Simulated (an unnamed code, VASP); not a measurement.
Two plane-wave programs on Zn

File INCAR:

```
SYSTEM = Zn
ALGO = Normal
EDIFF = 1E-7
ENCUT = 520
GGA = CA
ISIF = 2
ISMEAR = -1
LASPH = .True.
LCHARG = .False.
LREAL = .False.
LWAVE = .False.
NBANDS = 19
NELM = 60
PREC = Accurate
SIGMA = 0.1
```

File KPOINTS:

```
k-points
0
Gamma
  11 11 11
  0 0 0
```

The input POSCAR:

```
Zn
1.0
    0.0000000000      2.6985497848      2.6985497848
    2.6985497848      0.0000000000      2.6985497848
    2.6985497848      2.6985497848      0.0000000000
Zn
2
Direct
    0.1250000000      0.1250000000      0.1250000000
    0.8750000000      0.8750000000      0.8750000000
```

Input for the unnamed code:

```yaml
crystal:
  lattice:
    - [0.0, 2.6985497848, 2.6985497848]
    - [2.6985497848, 0.0, 2.6985497848]
    - [2.6985497848, 2.6985497848, 0.0]
  atoms:
    - { symbol: Zn, position: [0.125, 0.125, 0.125] }
    - { symbol: Zn, position: [0.875, 0.875, 0.875] }
hamiltonian:
  xc: lda
  pseudopotentials:
    kind: paw
    paw:
      Zn: "pseudopotentials/Zn.paw"
basis:
  ecutwfc: 420
  fft_grid_basis: typed
kpoints:
  mp_grid: { grid: [11, 11, 11], shift: [0, 0, 0] }
magnetization:
  spin_polarized: false
scf:
  occupations: { method: fermi_dirac, width: 0.1 }
  lower_state_search: "off"
output:
  stress: true
```

Alike in both runs: task single point; functional LDA; k mesh 11 × 11 × 11; occupations fermi-dirac, width 0.1 eV; no spin polarisation.

|  | VASP | unnamed code |
| --- | --- | --- |
| version | VASP 6.6.1 | unnamed code |
| potentials or method | VASP PAW LDA potentials, release 64 (Zn), cutoff 520 eV | plane waves (420 eV) with PAW, scalar-relativistic |
| valence electrons in the cell | 24 | 24 |

The unnamed code gave:

```
pressure (GPa) : 4.4
```

Problem. Which values does VASP return?

Solution. Pressure (GPa): 4.9.

LDA's correlation is that of Perdew and Zunger in VASP and of Perdew and Wang (1992) in the unnamed code.

How long it took:

|  | unnamed code | VASP |
| --- | --- | --- |
| wall time | 0.46 s | not given |
| run on | 2 threads | 1 core |
| processor | AMD EPYC 9R45 (Zen 5) | Intel Xeon Platinum 8259CL (Skylake/Cascade Lake) |
| launch command | `dft run input.yaml --threads 2 --pin off --max-ram 5120MiB --backend cpu --events-out ev --progress --plain --runs-dir out` | `mpirun -np 1 vasp_std > vasp.out` |

Each time is that of a single run on a shared host, so it is rough. A time includes anything else that the run computed. The unnamed code was a development build. These times show the scale of the cost.
